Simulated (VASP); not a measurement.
# Cs (I4/mmm) in VASP: a series of runs

Runs on Cs. Level: PBEsol. Tasks: single point, relaxation of volume and atoms at fixed shape.

Everything below comes from runs of VASP 6.6.1. Logs are shortened: lines on timing, memory, paths and dates and some standing lists are left out, and cuts for length are marked.

## 1. The cell of the first run

The structure is tetragonal, space group I4/mmm (No. 139). Conventional cell: a = 5.261 Å, b = 5.261 Å, c = 7.838 Å, α = 90.00°, β = 90.00°, γ = 90.00°.

## 2. Single point, PBEsol

The input, INCAR:

```
SYSTEM = Cs
ALGO = Normal ; EDIFF = 1E-6
ENCUT = 500 ; GGA = PS
GGA_COMPAT = .FALSE. ; ISIF = 2
ISMEAR = -1 ; LASPH = .TRUE.
LCHARG = .TRUE. ; LELF = .TRUE.
LREAL = .FALSE. ; LVHAR = .TRUE.
LWAVE = .FALSE. ; NBANDS = 10
NELM = 120 ; PREC = Accurate
SIGMA = 0.1
```

The input, KPOINTS:

```
k-points
0
G
  5 5 5
  0 0 0
```

The input, POSCAR:

```
Cs
1.0
   -2.6304000837      2.6304000837      3.9189389210
    2.6304000837     -2.6304000837      3.9189389210
    2.6304000837      2.6304000837     -3.9189389210
Cs
1
Direct
    0.0000000000      0.0000000000      0.0000000000
```

Potentials or basis: VASP PAW PBE potentials, release 64 (Cs_sv).

Command:

```sh
$ cat potpaw_PBE.64/Cs_sv/POTCAR > POTCAR
$ mpirun -np 1 vasp_std > vasp.out
```

OUTCAR:

```text
SYSTEM = Cs
   EDIFF = 1E-6
   ENCUT = 500
   GGA = PS
   ISIF = 2
   ISMEAR = -1
   LASPH = .TRUE.
   LREAL = .FALSE.
   NELM = 120
   PREC = Accurate

 ion  position               nearest neighbor table
   1  0.000  0.000  0.000-

  LATTYP: Found a body centered tetragonal cell.
 ALAT       =     5.2608001674
 C/A-ratio  =     1.4898642018

  Lattice vectors:

 A1 = (  -2.6304000837,   2.6304000837,   3.9189389210)
 A2 = (   2.6304000837,  -2.6304000837,   3.9189389210)
 A3 = (   2.6304000837,   2.6304000837,  -3.9189389210)

Analysis of symmetry for initial positions (statically):
=====================================================================
 Subroutine PRICEL returns:
 Original cell was already a primitive cell.

 Routine SETGRP: Setting up the symmetry group for a
 body centered tetragonal supercell.

 Subroutine GETGRP returns: Found 16 space group operations
 (whereof 16 operations were pure point group operations)
 out of a pool of 16 trial point group operations.

The static configuration has the point symmetry D_4h.

Analysis of symmetry for dynamics (positions and initial velocities):
=====================================================================
 Subroutine PRICEL returns:
 Original cell was already a primitive cell.

 Routine SETGRP: Setting up the symmetry group for a
 body centered tetragonal supercell.

 Subroutine GETGRP returns: Found 16 space group operations
 (whereof 16 operations were pure point group operations)
 out of a pool of 16 trial point group operations.

The dynamic configuration has the point symmetry D_4h.

 Subroutine INISYM returns: Found 16 space group operations
 (whereof 16 operations are pure point group operations),
 and found     1 'primitive' translations

----------------------------------------------------------------------------------------

                                     Primitive cell

  volume of cell :     108.4606

  direct lattice vectors                    reciprocal lattice vectors
    -2.630400084  2.630400084  3.918938921     0.000000000  0.190085152  0.127585556
     2.630400084 -2.630400084  3.918938921     0.190085152  0.000000000  0.127585556
     2.630400084  2.630400084 -3.918938921     0.190085152  0.190085152  0.000000000

  length of vectors
     5.403340769  5.403340769  5.403340769     0.228933263  0.228933263  0.268821000

  position of ions in fractional coordinates (direct lattice)
     0.000000000  0.000000000  0.000000000

  ion indices of the primitive-cell ions
   primitive index   ion index
                 1           1

----------------------------------------------------------------------------------------

 KPOINTS: k-points

Automatic generation of k-mesh.
 Grid dimensions read from file:
 generate k-points for:    5    5    5

 Generating k-lattice:

  Cartesian coordinates                     Fractional coordinates (reciprocal lattice)
     0.000000000  0.038017030  0.025517111     0.200000000  0.000000000  0.000000000
     0.038017030  0.000000000  0.025517111     0.000000000  0.200000000  0.000000000
     0.038017030  0.038017030  0.000000000     0.000000000  0.000000000  0.200000000

  Length of vectors
     0.045786653  0.045786653  0.053764200

  Shift w.r.t. Gamma in fractional coordinates (k-lattice)
     0.000000000  0.000000000  0.000000000

 Subroutine IBZKPT returns following result:
 ===========================================

 Found     18 irreducible k-points:

 Following reciprocal coordinates:
            Coordinates               Weight
  0.000000  0.000000  0.000000      1.000000
  0.200000  0.000000 -0.000000      8.000000
  0.400000  0.000000 -0.000000      8.000000
  0.200000  0.200000 -0.000000      8.000000
  0.400000  0.200000 -0.000000     16.000000
 -0.400000  0.200000  0.000000     16.000000
[... 10 lines left out ...]
 -0.400000  0.400000  0.400000      4.000000
 -0.400000 -0.400000  0.400000      2.000000
   k-points           NKPTS =     18   k-points in BZ     NKDIM =     18   number of bands    NBANDS=     10
   number of dos      NEDOS =    301   number of ions     NIONS =      1
   total plane-waves  NPLWV =  64000
   dimension x,y,z NGX =    40 NGY =   40 NGZ =   40
   dimension x,y,z NGXF=    80 NGYF=   80 NGZF=   80
   ions per type =               1
   NGX,Y,Z   is equivalent  to a cutoff of  12.31, 12.31, 12.31 a.u.
   NGXF,Y,Z  is equivalent  to a cutoff of  24.61, 24.61, 24.61 a.u.
 SYSTEM =  Cs
   PREC   = accura    normal or accurate (medium, high low for compatibility)
   ISTART =      0    job   : 0-new  1-cont  2-samecut
   ICHARG =      2    charge: 1-file 2-atom 10-const
   ISPIN  =      1    spin polarized calculation?
   LNONCOLLINEAR =      F non collinear calculations
   LSORBIT =      F    spin-orbit coupling
   LASPH  =      T    aspherical Exc in radial PAW
   ENCUT  =  500.0 eV  36.75 Ry    6.06 a.u.   9.85  9.85  9.85*2*pi/ulx,y,z
   NELM   =    120;   NELMIN=  2; NELMDL= -5     # of ELM steps
   EDIFF  = 0.1E-05   stopping-criterion for ELM
   LREAL  =      F    real-space projection
   EDIFFG = 0.1E-04   stopping-criterion for IOM
   NSW    =      0    number of steps for IOM
   IBRION =     -1    ionic relax: 0-MD 1-quasi-New 2-CG
   NFREE  =      0    steps in history (QN), initial steepest desc. (CG)
   ISIF   =      2    stress and relaxation
   ISYM   =      2    0-nonsym 1-usesym 2-fastsym
   POTIM  = 0.5000    time-step for ionic-motion
   TEBEG  =    0.0;   TEEND  =   0.0 temperature during run
   PSTRESS=    0.0 pullay stress
   NELECT =       9.0000    total number of electrons
   NUPDOWN=      -1.0000    fix difference up-down
   EMIN   =  10.00;   EMAX   =-10.00  energy-range for DOS
   EFERMI =   0.00;   METHOD = LEGACY
   ISMEAR =    -1;   SIGMA  =   0.10  broadening in eV -4-tet -1-fermi 0-gaus
   EFERMI_NEDOS =   21; number of points for ismear=-14 and -15
   IALGO  =     38    algorithm
   IMIX   =      4    mixing-type and parameters
     AMIX     =   0.40;   BMIX     =  1.00
     AMIX_MAG =   1.60;   BMIX_MAG =  1.00
  volume/ion in A,a.u.               =     108.46       731.93
  Fermi-wavevector in a.u.,A,eV,Ry     =   0.714055  1.349368  6.937263  0.509874
  Thomas-Fermi vector in A             =   1.801854
   LORBIT       =      0    0 simple, 1 ext, 2 COOP (PROOUT), +10 PAW based schemes
   GGA     = PS    functional components
   LHFCALC =     F    Hartree Fock is set to
   AEXX    =    0.0000 exact exchange contribution
   IVDW    =     0    specifies the selected vdW correction
   LEPSILON=     F    determine dielectric tensor
   LRPA    =     F    only Hartree local field effects (RPA)
 non-spin polarized calculation
  energy-cutoff  :      500.00
  volume of cell :      108.46
 maximum number of plane-waves:      2772
   NGX = 19   NGY = 19   NGZ = 19

 number of electron       9.0000001 magnetization

 Free energy of the ion-electron system (eV)
  ---------------------------------------------------
  ext. energy  EPLUGINS =         0.00000000
  ---------------------------------------------------
  free energy    TOTEN  =        -0.97649876 eV

  energy without entropy =       -0.95217953  energy(sigma->0) =       -0.96433914

 E-fermi :   0.5155     XC(G=0):  -5.6315

 val. band max:        0.4360333402   @ k =  -0.4000  -0.4000   0.4000
 cond. band min:       0.5582919895   @ k =  -0.4000   0.4000   0.0000
 fundamental gap:      0.1222586493
 Fermi energy:         0.5154855232

 k-point     1 :       0.0000    0.0000    0.0000
  band No.  band energies     occupation
      1     -23.2918      2.00000
      2     -10.0050      2.00000
      3     -10.0018      2.00000
      4     -10.0018      2.00000
      5      -1.2262      2.00000
      6       2.8915      0.00000
      7       3.0755      0.00000
      8       3.0755      0.00000
      9       3.9642      0.00000
     10       4.3349      0.00000

 k-point     2 :       0.2000    0.0000   -0.0000
  band No.  band energies     occupation
      1     -23.2890      2.00000
      2     -10.0625      2.00000
      3     -10.0139      2.00000
      4     -10.0075      2.00000
      5      -0.7989      2.00000
      6       2.3820      0.00000
      7       3.0300      0.00000
      8       3.2205      0.00000
      9       3.8772      0.00000
     10       4.0776      0.00000

 k-point     3 :       0.4000    0.0000   -0.0000
  band No.  band energies     occupation
      1     -23.2845      2.00000
      2     -10.1556      2.00000
      3     -10.0298      2.00000
      4     -10.0166      2.00000
      5       0.1783      1.93360
      6       1.5628      0.00006
      7       2.7864      0.00000
      8       3.0374      0.00000
      9       4.6797      0.00000
     10       4.7078      0.00000

 k-point     4 :       0.2000    0.2000   -0.0000
  band No.  band energies     occupation
      1     -23.2857      2.00000
      2     -10.1012      2.00000
      3     -10.0501      2.00000
      4     -10.0199      2.00000
      5      -0.1742      1.99798
      6       2.0720      0.00000
      7       2.4839      0.00000
      8       3.3242      0.00000
      9       3.5911      0.00000
     10       4.8030      0.00000

 k-point     5 :       0.4000    0.2000   -0.0000
  band No.  band energies     occupation
      1     -23.2825      2.00000
      2     -10.1485      2.00000
      3     -10.0656      2.00000
      4     -10.0378      2.00000
      5       0.8041      0.10564
      6       1.3635      0.00041
      7       2.2908      0.00000
      8       3.1282      0.00000
      9       4.4155      0.00000
     10       4.6152      0.00000

 k-point     6 :      -0.4000    0.2000    0.0000
  band No.  band energies     occupation
      1     -23.2838      2.00000
      2     -10.1304      2.00000
      3     -10.0447      2.00000
      4     -10.0413      2.00000
      5       0.1902      1.92552
      6       1.7449      0.00001
      7       2.4385      0.00000
      8       3.2673      0.00000
      9       3.9929      0.00000
     10       4.8831      0.00000
[... 105 lines left out ...]
 k-point    15 :      -0.2000   -0.4000    0.2000
  band No.  band energies     occupation
      1     -23.2848      2.00000
      2     -10.1225      2.00000
      3     -10.0468      2.00000
      4     -10.0306      2.00000
      5       0.1054      1.96741
      6       1.7987      0.00001
      7       2.2939      0.00000
      8       3.4553      0.00000
      9       4.0719      0.00000
     10       4.9102      0.00000

 k-point    16 :      -0.2000   -0.2000    0.2000
  band No.  band energies     occupation
      1     -23.2886      2.00000
      2     -10.0603      2.00000
      3     -10.0195      2.00000
      4     -10.0195      2.00000
      5      -0.6968      1.99999
      6       2.2756      0.00000
      7       2.9084      0.00000
      8       3.3860      0.00000
      9       3.3860      0.00000
     10       4.5475      0.00000

 k-point    17 :      -0.4000    0.4000    0.4000
  band No.  band energies     occupation
      1     -23.2821      2.00000
      2     -10.1399      2.00000
      3     -10.0848      2.00000
      4     -10.0449      2.00000
      5       0.9644      0.02221
      6       1.5908      0.00004
      7       1.7686      0.00001
      8       3.8882      0.00000
      9       3.9694      0.00000
     10       5.0115      0.00000

 k-point    18 :      -0.4000   -0.4000    0.4000
  band No.  band energies     occupation
      1     -23.2833      2.00000
      2     -10.1443      2.00000
      3     -10.0480      2.00000
      4     -10.0480      2.00000
      5       0.4360      1.37760
      6       1.6773      0.00002
      7       1.9398      0.00000
      8       4.3304      0.00000
      9       4.3304      0.00000
     10       4.9741      0.00000

------------------------ aborting loop because EDIFF is reached ----------------------------------------

  FORCE on cell =-STRESS in cart. coord.  units (eV):
  Direction    XX          YY          ZZ          XY          YZ          ZX
  --------------------------------------------------------------------------------------
  -------------------------------------------------------------------------------------
  Total       -0.0002679     -0.0002679     -0.0427498      0.0000000      0.0000000      0.0000000
  in kB       -0.0039572     -0.0039572     -0.6314994      0.0000000      0.0000000      0.0000000
  external PRESSURE =      -0.2131379 kB  Pullay stress =       0.0000000 kB

 VOLUME and BASIS-vectors are now :
 -----------------------------------------------------------------------------
  energy-cutoff  :      500.00
  volume of cell :      108.46
      direct lattice vectors                 reciprocal lattice vectors
    -2.630400084  2.630400084  3.918938921     0.000000000  0.190085152  0.127585556
     2.630400084 -2.630400084  3.918938921     0.190085152  0.000000000  0.127585556
     2.630400084  2.630400084 -3.918938921     0.190085152  0.190085152  0.000000000

 POSITION                                       TOTAL-FORCE (eV/Angst)
 -----------------------------------------------------------------------------------
      0.00000      0.00000      0.00000         0.000000     -0.000000      0.000000
 -----------------------------------------------------------------------------------
    total drift:                               -0.000000     -0.000000     -0.000000

  FREE ENERGIE OF THE ION-ELECTRON SYSTEM (eV)
  ---------------------------------------------------
  free  energy   TOTEN  =        -0.9764987619 eV

  energy  without entropy=       -0.9521795260  energy(sigma->0) =       -0.96433914
```

Run time: 22 s. Hardware: 1 thread of Intel Xeon (Emerald Rapids), shared host; peak memory 0.23 GiB.

What came out:

```
Free energy            : -0.9765 eV
Pressure               : 0.0 GPa
Band gap on the k mesh : zero (an odd number of electrons rules out a gap without spin polarisation)
```

Caveat: the PAW data sets were made with another functional, which shifts forces and pressure a little; spin-orbit coupling is left out, which moves the levels of the heavy elements.

## 3. Relaxation of volume and atoms at fixed shape, PBEsol

This run uses another cell than the first one, of 123.95 Å³/atom.

The input, INCAR:

```
PREC = Accurate
ENCUT = 500
EDIFF = 1E-7
ISMEAR = -1
SIGMA = 0.1
LREAL = F
LASPH = T
NELM = 120
ALGO = Normal
ISIF = 8
LWAVE = F
LCHARG = F
GGA = PS
IBRION = 2
NSW = 80
EDIFFG = -0.02
GGA_COMPAT = F
NELMIN = 4
```

The input, KPOINTS:

```
regular mesh
0
Gamma
  5 5 5
```

The input, POSCAR:

```
Cs
1.0
   -2.7500754600      2.7500754600      4.0972389800
    2.7500754600     -2.7500754600      4.0972389800
    2.7500754600      2.7500754600     -4.0972389800
Cs
1
Direct
    0.0000000000      0.0000000000      0.0000000000
```

Potentials or basis: VASP PAW PBE potentials, release 64 (Cs_sv).

Command:

```sh
$ cat potpaw_PBE.64/Cs_sv/POTCAR > POTCAR
$ mpirun -np 1 vasp_std > vasp.out
```

It took 86 s on 1 thread of Intel Xeon 8481C, shared host; peak memory 0.26 GiB.

It converged, with:

```
Free energy                           : -0.9772 eV
Relaxed volume                        : 107.29 Å³/atom
Relaxed cell                          : a = 5.384 Å, b = 5.384 Å, c = 5.384 Å, α = 121.74°, β = 121.74°, γ = 87.02°
Space group after relaxing (to 0.1 Å) : I4/mmm (No. 139)
Energy gained by relaxing             : 13.1 meV/atom
Ionic steps                           : 4
Pressure after relaxing               : 0.0 GPa
Band gap on the k mesh                : zero (an odd number of electrons rules out a gap without spin polarisation)
```

Step by step:
```tsv
step	energy change (eV)	largest force (eV/Å)	pressure (GPa)	volume (Å³)
1	0.0000	0.0000	-0.23	123.95
2	-0.0043	0.0000	-0.20	120.74
3	-0.0123	0.0000	-0.07	111.44
4	-0.0131	0.0000	0.01	107.29
```

Final structure:
```
Cs
1.0
    -2.62091    2.62091    3.90480
     2.62091   -2.62091    3.90480
     2.62091    2.62091   -3.90480
Cs
1
Direct
  0.00000 0.00000 0.00000
```

Levels at points of the mesh, in eV from the Fermi level:
| k point | band 3 | band 4 | band 5 | band 6 | band 7 | band 8 |
| --- | --- | --- | --- | --- | --- | --- |
| (0.00, 0.00, 0.00) | -10.51 | -10.51 | -1.75 | 2.38 | 2.57 | 2.57 |

Caveat: the PAW data sets were made with another functional, which shifts forces and pressure a little; spin-orbit coupling is left out, which moves the levels of the heavy elements.

The gap in the log of VASP goes by the Fermi energy; the results here count the filled bands.